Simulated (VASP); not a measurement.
Here is a VASP 6.6.1 calculation.

INCAR

```
  PREC = Accurate
  ENCUT = 560
  EDIFF = 1E-6
  ISMEAR = 0
  SIGMA = 0.1
  LREAL = False
  LASPH = True
  NELM = 120
  ALGO = Normal
  ISIF = 2
  LWAVE = False
  LCHARG = True
  GGA = PE
  LELF = True
  LVHAR = True
  NBANDS = 23
  ISYM = 0
  GGA_COMPAT = False
```

KPOINTS

```
regular mesh
0
Gamma
  2 3 5
```

The input POSCAR:

```
Os
1.0
    2.7461342319      0.0000000000      0.0000000000
   -1.3730671160      2.3782220070      0.0000000000
    0.0000000000      0.0000000000      4.3263142200
Os
2
Direct
    0.3333333333      0.6666666667      0.2500000000
    0.6666666667      0.3333333333      0.7500000000
```

Potentials or basis: VASP PAW PBE potentials, release 64 (Os_sv_GW).

Command:

```console
$ cat potpaw_PBE.64/Os_sv_GW/POTCAR > POTCAR
$ mpirun -np 1 vasp_std > vasp.out
```

Question: Estimate the largest force.

Answer: 1.181 eV/Å.

Question: Estimate the band gap on the k mesh.

Answer: Zero (bands 16 and 17 overlap by 3.35 eV).

Forces in eV/Å, atoms in the order of the input:
```
Os   0.379  1.118  0.000
Os  -0.379 -1.118  0.000
```

Caveat: the k points lie up to 1.16 Å⁻¹ apart, too coarse for converged energies and pressures of a metal; spin-orbit coupling is left out, which moves the levels of the heavy elements; forces of over 1 eV/Å act on the atoms, so gaps and moduli don't describe the material at rest.

The PBE single point behind this (2 atoms in its input) took 15 s of wall time on one MPI rank of AMD EPYC 7R13 (Zen 3). The host was shared with other jobs, which can slow a run.
